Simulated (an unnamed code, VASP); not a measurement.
One calculation of AlIn3Sb2, two programs

The input INCAR:

```
SYSTEM = AlIn3Sb2
ALGO = Normal
EDIFF = 1E-7
ENCUT = 520
GGA = PE
ISIF = 2
ISMEAR = 0
LASPH = .True.
LCHARG = .False.
LREAL = .False.
LWAVE = .False.
NBANDS = 35
NELM = 80
PREC = Accurate
SIGMA = 0.1
```

File KPOINTS:

```
k-points
0
Gamma
  3 3 4
  0 0 0
```

POSCAR

```
AlIn3Sb2
1.0
    6.1692080500      0.0000000000      0.0000000000
   -3.0846040300      5.3426908900      0.0000000000
    0.0000000000      0.0000000000      5.4005863500
Al In Sb
1 3 2
Direct
    0.0000000000      0.0000000000      0.5000000000
    0.5000000000      0.0000000000      0.0000000000
    0.0000000000      0.5000000000      0.0000000000
    0.5000000000      0.5000000000      0.0000000000
    0.3333333300      0.6666666700      0.5000000000
    0.6666666700      0.3333333300      0.5000000000
```

Input for the unnamed code:

```yaml
crystal:
  lattice:
    - [6.16920805, 0.0, 0.0]
    - [-3.08460403, 5.34269089, 0.0]
    - [0.0, 0.0, 5.40058635]
  atoms:
    - { symbol: Al, position: [0.0, 0.0, 0.5] }
    - { symbol: In, position: [0.5, 0.0, 0.0] }
    - { symbol: In, position: [0.0, 0.5, 0.0] }
    - { symbol: In, position: [0.5, 0.5, 0.0] }
    - { symbol: Sb, position: [0.33333333, 0.66666667, 0.5] }
    - { symbol: Sb, position: [0.66666667, 0.33333333, 0.5] }
basis:
  ecutwfc: 420
kpoints:
  mp_grid: { grid: [3, 3, 4] }
hamiltonian:
  xc: pbe
scf:
  occupations: { method: gaussian, width: 0.1 }
  lower_state_search: "off"
output:
  forces: true
  stress: true
  eigenvalues: true
```

Alike in both runs: task single point; functional PBE; k mesh 3 × 3 × 4; occupations gaussian, width 0.1 eV; no spin polarisation.

|  | VASP | unnamed code |
| --- | --- | --- |
| version | VASP 6.6.1 | unnamed code |
| potentials or method | VASP PAW PBE potentials, release 64 (Al, In_d, Sb) | scalar-relativistic, plane waves, PAW |
| plane-wave cutoff (eV) | 520 | 420 |
| valence electrons in the cell | 52 | 72 |

```tsv
	VASP	unnamed code	unnamed code less VASP
gap on the k mesh at the Fermi level (eV)	none	none	-
pressure (GPa)	-0.4	-0.3	+0.04
traceless stress, the component that is largest in VASP (GPa)	3.25	3.26	+0.003
```

A gap of «none» marks a metal or a gap that the smearing closes. With one functional, cell and mesh, what is left measures potentials, basis and numerics. VASP's potentials hold 52 valence electrons a cell and the unnamed code's 72, so a difference there can come from the potentials and not from the codes.

The k mesh is coarse, so the values compare programs but aren't converged. Neither program's run includes spin-orbit coupling.

Time and hardware:

|  | unnamed code | VASP |
| --- | --- | --- |
| wall time | 5.5 s | not given |
| run on | 1 thread | 1 core |
| processor | AMD EPYC 7R43 (Zen 3) | Intel Xeon 8259CL |
| launch command | `dft run input.yaml --threads 1 --pin off --max-ram 2560MiB --backend cpu --events-out ev --progress --plain --runs-dir out` | `mpirun -np 1 vasp_std > vasp.out` |

Each run was timed once on a shared host, so it is rough. A run may also have computed things that aren't shown. The unnamed code was a development build.
